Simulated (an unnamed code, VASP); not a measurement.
One calculation of C5F, two programs

```
C F
1.0
     2.52549    0.00000    0.00000
    -1.26275    2.18714    0.00000
     0.00000    0.00000   25.28372
C F
10 2
Direct
  0.00000 0.00000 0.32688
  0.66667 0.33333 0.34688
  0.66667 0.33333 0.40825
  0.33333 0.66667 0.42864
  0.33333 0.66667 0.48980
  0.00000 0.00000 0.51020
  0.00000 0.00000 0.57136
  0.66667 0.33333 0.59175
  0.66667 0.33333 0.65312
  0.33333 0.66667 0.67312
  0.33333 0.66667 0.72729
  0.00000 0.00000 0.27271
```

Alike in both runs: functional PBE; k mesh 12 × 12 × 1; occupations gaussian, width 0.03 eV; no spin polarisation.

The unnamed code relaxed the structure, and its values are those at the end. VASP's run is a single point on that final structure, the one shown.

|  | VASP | unnamed code |
| --- | --- | --- |
| version | VASP 6.6.1 | unnamed code |
| potentials or method | VASP PAW PBE potentials, release 64 (C_h, F_h), cutoff 1010 eV | scalar-relativistic, plane waves, PAW |
| valence electrons in the cell | 54 | 54 |

|  | VASP | unnamed code | unnamed code less VASP |
| --- | --- | --- | --- |
| gap on the k mesh at the Fermi level (eV) | 4.45 | 4.45 | -0.001 |
| least direct gap on the mesh (eV) | 4.69 | 4.69 | -0.002 |
| rms of the force components (eV/Å) | 0.024 | 0.000 | -0.0242 |

The unnamed code's warnings: structure snapped to symmetry, xc potential rough in thin density.

Run times:

|  | unnamed code | VASP |
| --- | --- | --- |
| wall time | 19 s | not given |
| run on | 2 threads | 1 core |
| processor | Intel Xeon 6975P-C (Granite Rapids) | Intel Xeon Platinum 8375C (Ice Lake) |
| launch command | `dft run input.yaml --threads 2 --pin off --max-ram 5120MiB --backend cpu --events-out ev --progress --plain --runs-dir out` | `mpirun -np 1 vasp_std > vasp.out` |

Each time is that of a single run on a shared host, so it is rough. The unnamed code's time covers its whole relaxation, of 6 steps. The unnamed code was a development build.
